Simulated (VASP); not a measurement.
# Co (Fd-3m) in VASP: a series of runs

Co is run at these levels: r2SCAN; tasks: single point.

All numbers are computed with VASP 6.6.1; they aren't measurements. Logs are shortened: lines on timing, memory, paths and dates and some standing lists are left out, and cuts for length are marked.

## Step 1: The cell of the first run

It takes space group Fd-3m (No. 227, cubic). Conventional cell: a = 4.897 Å, b = 4.897 Å, c = 4.897 Å, α = 90.00°, β = 90.00°, γ = 90.00°. Co (site symmetry -43m) has 4 Co at 2.12 Å within 2.8 Å.

This isn't the form of Co at room conditions, which is hcp.

## Step 2: Single point, r2SCAN, collinear spin, ferromagnetic start (14.68 Å³/atom)

POSCAR

```
Co
1.0
    0.0000000000      2.4482967668      2.4482967668
    2.4482967668      0.0000000000      2.4482967668
    2.4482967668      2.4482967668      0.0000000000
Co
2
Direct
    0.1250000000      0.1250000000      0.1250000000
    0.8750000000      0.8750000000      0.8750000000
```

INCAR.step1

```
SYSTEM = Co
PREC = Accurate
ENCUT = 520
ISMEAR = -1
SIGMA = 0.05
LREAL = .False.
LASPH = .True.
NELM = 150
ISPIN = 2
MAGMOM = 1.917 1.917
LMAXMIX = 4
NBANDS = 20
GGA = PE
ALGO = Normal
EDIFF = 1E-4
LWAVE = .True.
LCHARG = .False.
```

INCAR.step2

```
SYSTEM = Co
PREC = Accurate
ENCUT = 520
EDIFF = 1E-6
ISMEAR = -1
SIGMA = 0.05
LREAL = .False.
LASPH = .True.
NELM = 150
ALGO = Normal
ISIF = 2
LWAVE = .False.
LCHARG = .True.
ISPIN = 2
MAGMOM = 1.917 1.917
LORBIT = 11
LMAXMIX = 4
METAGGA = R2SCAN
LMIXTAU = .True.
LELF = .True.
LVHAR = .True.
NBANDS = 20
ISTART = 1
```

KPOINTS

```
Automatic mesh
0
Gamma
  12 12 12
  0 0 0
```

Potentials or basis: VASP PAW PBE potentials, release 64 (Co).

On the command line:

```console
cat potpaw_PBE.64/Co/POTCAR > POTCAR
cp INCAR.step1 INCAR
mpirun -np 1 vasp_std > vasp.out
cp INCAR.step2 INCAR
mpirun -np 1 vasp_std > vasp.out
```

OUTCAR:

```text
SYSTEM = Co
   PREC = Accurate
   ENCUT = 520
   EDIFF = 1E-6
   ISMEAR = -1
   LREAL = .False.
   LASPH = .True.
   NELM = 150
   ISIF = 2
   ISPIN = 2
   LORBIT = 11
   METAGGA = R2SCAN
   ISTART = 1

 ion  position               nearest neighbor table
   1  0.125  0.125  0.125-   2 2.12   2 2.12   2 2.12   2 2.12
   2  0.875  0.875  0.875-   1 2.12   1 2.12   1 2.12   1 2.12

  LATTYP: Found a face centered cubic cell.
 ALAT       =     4.8965935336

  Lattice vectors:

 A1 = (   0.0000000000,   2.4482967668,   2.4482967668)
 A2 = (   2.4482967668,   0.0000000000,   2.4482967668)
 A3 = (   2.4482967668,   2.4482967668,   0.0000000000)

Analysis of symmetry for initial positions (statically):
=====================================================================
 Subroutine PRICEL returns:
 Original cell was already a primitive cell.

 Routine SETGRP: Setting up the symmetry group for a
 face centered cubic supercell.

 Subroutine GETGRP returns: Found 48 space group operations
 (whereof 12 operations were pure point group operations)
 out of a pool of 48 trial point group operations.

The static configuration has the point symmetry D_3d.
 The point group associated with its full space group is O_h .

Analysis of symmetry for dynamics (positions and initial velocities):
=====================================================================
 Subroutine PRICEL returns:
 Original cell was already a primitive cell.

 Routine SETGRP: Setting up the symmetry group for a
 face centered cubic supercell.

 Subroutine GETGRP returns: Found 48 space group operations
 (whereof 12 operations were pure point group operations)
 out of a pool of 48 trial point group operations.

The dynamic configuration has the point symmetry D_3d.
 The point group associated with its full space group is O_h .

Analysis of structural, dynamic, and magnetic symmetry:
=====================================================================
 Subroutine PRICEL returns:
 Original cell was already a primitive cell.

 Routine SETGRP: Setting up the symmetry group for a
 face centered cubic supercell.

 Subroutine GETGRP returns: Found 48 space group operations
 (whereof 12 operations were pure point group operations)
 out of a pool of 48 trial point group operations.

The overall configuration has the point symmetry D_3d.
 The point group associated with its full space group is O_h .

 Subroutine INISYM returns: Found 48 space group operations
 (whereof 12 operations are pure point group operations),
 and found     1 'primitive' translations

----------------------------------------------------------------------------------------

                                     Primitive cell

  volume of cell :      29.3510

  direct lattice vectors                    reciprocal lattice vectors
     0.000000000  2.448296767  2.448296767    -0.204223608  0.204223608  0.204223608
     2.448296767  0.000000000  2.448296767     0.204223608 -0.204223608  0.204223608
     2.448296767  2.448296767  0.000000000     0.204223608  0.204223608 -0.204223608

  length of vectors
     3.462414492  3.462414492  3.462414492     0.353725666  0.353725666  0.353725666

  position of ions in fractional coordinates (direct lattice)
     0.125000000  0.125000000  0.125000000
     0.875000000  0.875000000  0.875000000

  ion indices of the primitive-cell ions
   primitive index   ion index
                 1           1
                 2           2

----------------------------------------------------------------------------------------

 KPOINTS: Automatic mesh

Automatic generation of k-mesh.
 Grid dimensions read from file:
 generate k-points for:   12   12   12

 Generating k-lattice:

  Cartesian coordinates                     Fractional coordinates (reciprocal lattice)
    -0.017018634  0.017018634  0.017018634     0.083333333  0.000000000  0.000000000
     0.017018634 -0.017018634  0.017018634     0.000000000  0.083333333  0.000000000
     0.017018634  0.017018634 -0.017018634     0.000000000  0.000000000  0.083333333

  Length of vectors
     0.029477139  0.029477139  0.029477139

  Shift w.r.t. Gamma in fractional coordinates (k-lattice)
     0.000000000  0.000000000  0.000000000

 Subroutine IBZKPT returns following result:
 ===========================================

 Found     72 irreducible k-points:

 Following reciprocal coordinates:
            Coordinates               Weight
  0.000000  0.000000  0.000000      1.000000
  0.083333  0.000000  0.000000      8.000000
  0.166667  0.000000  0.000000      8.000000
  0.250000  0.000000  0.000000      8.000000
  0.333333  0.000000  0.000000      8.000000
  0.416667  0.000000  0.000000      8.000000
[... 16 lines left out ...]
  0.500000  0.166667  0.000000     24.000000
 -0.416667  0.166667  0.000000     24.000000
 [... further k-points ...]
   k-points           NKPTS =     72   k-points in BZ     NKDIM =     72   number of bands    NBANDS=     20
   number of dos      NEDOS =    301   number of ions     NIONS =      2
   total plane-waves  NPLWV =  21952
   dimension x,y,z NGX =    28 NGY =   28 NGZ =   28
   dimension x,y,z NGXF=    56 NGYF=   56 NGZF=   56
   ions per type =               2
   NGX,Y,Z   is equivalent  to a cutoff of  13.44, 13.44, 13.44 a.u.
   NGXF,Y,Z  is equivalent  to a cutoff of  26.89, 26.89, 26.89 a.u.
 SYSTEM =  Co
   PREC   = accura    normal or accurate (medium, high low for compatibility)
   ISTART =      1    job   : 0-new  1-cont  2-samecut
   ICHARG =      0    charge: 1-file 2-atom 10-const
   ISPIN  =      2    spin polarized calculation?
   LNONCOLLINEAR =      F non collinear calculations
   LSORBIT =      F    spin-orbit coupling
   LASPH  =      T    aspherical Exc in radial PAW
   ENCUT  =  520.0 eV  38.22 Ry    6.18 a.u.   6.44  6.44  6.44*2*pi/ulx,y,z
   NELM   =    150;   NELMIN=  2; NELMDL=  0     # of ELM steps
   EDIFF  = 0.1E-05   stopping-criterion for ELM
   LREAL  =      F    real-space projection
   EDIFFG = 0.1E-04   stopping-criterion for IOM
   NSW    =      0    number of steps for IOM
   IBRION =     -1    ionic relax: 0-MD 1-quasi-New 2-CG
   NFREE  =      0    steps in history (QN), initial steepest desc. (CG)
   ISIF   =      2    stress and relaxation
   ISYM   =      2    0-nonsym 1-usesym 2-fastsym
   POTIM  = 0.5000    time-step for ionic-motion
   TEBEG  =    0.0;   TEEND  =   0.0 temperature during run
   PSTRESS=    0.0 pullay stress
   NELECT =      18.0000    total number of electrons
   NUPDOWN=      -1.0000    fix difference up-down
   EMIN   =  10.00;   EMAX   =-10.00  energy-range for DOS
   EFERMI =   0.00;   METHOD = LEGACY
   ISMEAR =    -1;   SIGMA  =   0.05  broadening in eV -4-tet -1-fermi 0-gaus
   EFERMI_NEDOS =   21; number of points for ismear=-14 and -15
   IALGO  =     38    algorithm
   IMIX   =      4    mixing-type and parameters
     AMIX     =   0.40;   BMIX     =  1.00
     AMIX_MAG =   1.60;   BMIX_MAG =  1.00
  volume/ion in A,a.u.               =      14.68        99.03
  Fermi-wavevector in a.u.,A,eV,Ry     =   1.390886  2.628394 26.321348  1.934565
  Thomas-Fermi vector in A             =   2.514778
   LORBIT       =     11    0 simple, 1 ext, 2 COOP (PROOUT), +10 PAW based schemes
   METAGGA = R2SCAN    functional components
   LHFCALC =     F    Hartree Fock is set to
   AEXX    =    0.0000 exact exchange contribution
   IVDW    =     0    specifies the selected vdW correction
   LEPSILON=     F    determine dielectric tensor
   LRPA    =     F    only Hartree local field effects (RPA)
 spin polarized calculation
  energy-cutoff  :      520.00
  volume of cell :       29.35
 maximum number of plane-waves:       817
 NGX is ok and might be reduce to    28

 number of electron      17.9999989 magnetization      -0.0234000

 number of electron      17.9999989 magnetization       0.0085962

 Free energy of the ion-electron system (eV)
  ---------------------------------------------------
  ext. energy  EPLUGINS =         0.00000000
  ---------------------------------------------------
  free energy    TOTEN  =       -23.10958575 eV

  energy without entropy =      -23.07386977  energy(sigma->0) =      -23.09172776

 E-fermi :   6.3763     XC(G=0): -12.1970

 val. band max:        6.3740528761   @ k =   0.5000   0.2500   0.0000
 cond. band min:       6.3770285279   @ k =   0.5000   0.2500   0.0000
 fundamental gap:      0.0029756518
 Fermi energy:         6.3762853497

 spin component 1

 k-point     1 :       0.0000    0.0000    0.0000
  band No.  band energies     occupation
      1      -0.8290      1.00000
      2       3.1323      1.00000
      3       3.1323      1.00000
      4       3.3123      1.00000
      5       3.3123      1.00000
      6       3.3123      1.00000
[... 12 lines left out ...]
     19      23.5089      0.00000
     20      25.2764      0.00000
[... 507 lines left out ...]
 k-point    24 :      -0.4167    0.1667    0.0000
  band No.  band energies     occupation
      1       2.5646      1.00000
      2       2.9523      1.00000
      3       3.0754      1.00000
      4       3.2542      1.00000
      5       3.7496      1.00000
      6       3.8364      1.00000
[... 12 lines left out ...]
     19      27.8597      0.00000
     20      28.0780      0.00000

 [... further k-points ...]

 spin component 2

 k-point     1 :       0.0000    0.0000    0.0000
  band No.  band energies     occupation
      1      -0.8306      1.00000
      2       3.1435      1.00000
      3       3.1435      1.00000
      4       3.3138      1.00000
      5       3.3138      1.00000
      6       3.3138      1.00000
[... 12 lines left out ...]
     19      23.5093      0.00000
     20      25.2759      0.00000
[... 507 lines left out ...]
 k-point    24 :      -0.4167    0.1667    0.0000
  band No.  band energies     occupation
      1       2.5664      1.00000
      2       2.9543      1.00000
      3       3.0801      1.00000
      4       3.2602      1.00000
      5       3.7521      1.00000
      6       3.8438      1.00000
[... 12 lines left out ...]
     19      27.8609      0.00000
     20      28.0790      0.00000

 [... further k-points ...]

------------------------ aborting loop because EDIFF is reached ----------------------------------------

  FORCE on cell =-STRESS in cart. coord.  units (eV):
  Direction    XX          YY          ZZ          XY          YZ          ZX
  --------------------------------------------------------------------------------------
  -------------------------------------------------------------------------------------
  Total       -0.8286163     -0.8286163     -0.8286163      0.0000000     -0.0000000      0.0000000
  in kB      -45.2315938    -45.2315938    -45.2315938      0.0000000     -0.0000000      0.0000000
  external PRESSURE =     -45.2315938 kB  Pullay stress =       0.0000000 kB

 VOLUME and BASIS-vectors are now :
 -----------------------------------------------------------------------------
  energy-cutoff  :      520.00
  volume of cell :       29.35
      direct lattice vectors                 reciprocal lattice vectors
     0.000000000  2.448296767  2.448296767    -0.204223608  0.204223608  0.204223608
     2.448296767  0.000000000  2.448296767     0.204223608 -0.204223608  0.204223608
     2.448296767  2.448296767  0.000000000     0.204223608  0.204223608 -0.204223608

 POSITION                                       TOTAL-FORCE (eV/Angst)
 -----------------------------------------------------------------------------------
      0.61207      0.61207      0.61207        -0.000000     -0.000000     -0.000000
      4.28452      4.28452      4.28452         0.000000      0.000000      0.000000
 -----------------------------------------------------------------------------------
    total drift:                                0.000000      0.000000     -0.000000

  FREE ENERGIE OF THE ION-ELECTRON SYSTEM (eV)
  ---------------------------------------------------
  free  energy   TOTEN  =       -23.1095857536 eV

  energy  without entropy=      -23.0738697723  energy(sigma->0) =      -23.09172776

 total charge

# of ion       s       p       d       tot
------------------------------------------
    1        0.583   0.435   7.384   8.402
    2        0.583   0.435   7.384   8.402
--------------------------------------------------
tot          1.166   0.869  14.769  16.804

 magnetization (x)

# of ion       s       p       d       tot
------------------------------------------
    1       -0.000  -0.000   0.007   0.007
    2       -0.000  -0.000   0.007   0.007
--------------------------------------------------
tot         -0.000  -0.000   0.014   0.013
```

Run time: 10 min. Hardware: 1 thread of Intel Xeon Platinum 8259CL at 2.50GHz (Skylake/Cascade Lake), shared host; peak memory 0.22 GiB.

Results:

- Free energy: -23.1096 eV
- Pressure: -4.5 GPa
- Band gap on the k mesh: zero (filled and empty bands overlap)
- Net moment: 0.01 μB per cell
- Valence electrons inside the program's atomic spheres: Co 8.40

Caveat: the cell stands under tension; the moments typed at the start vanished in this run; the PAW data sets were made with another functional, which shifts forces and pressure a little.

[end of part 1 of 3]

The gap in the log of VASP goes by the Fermi energy; the results here count the filled bands.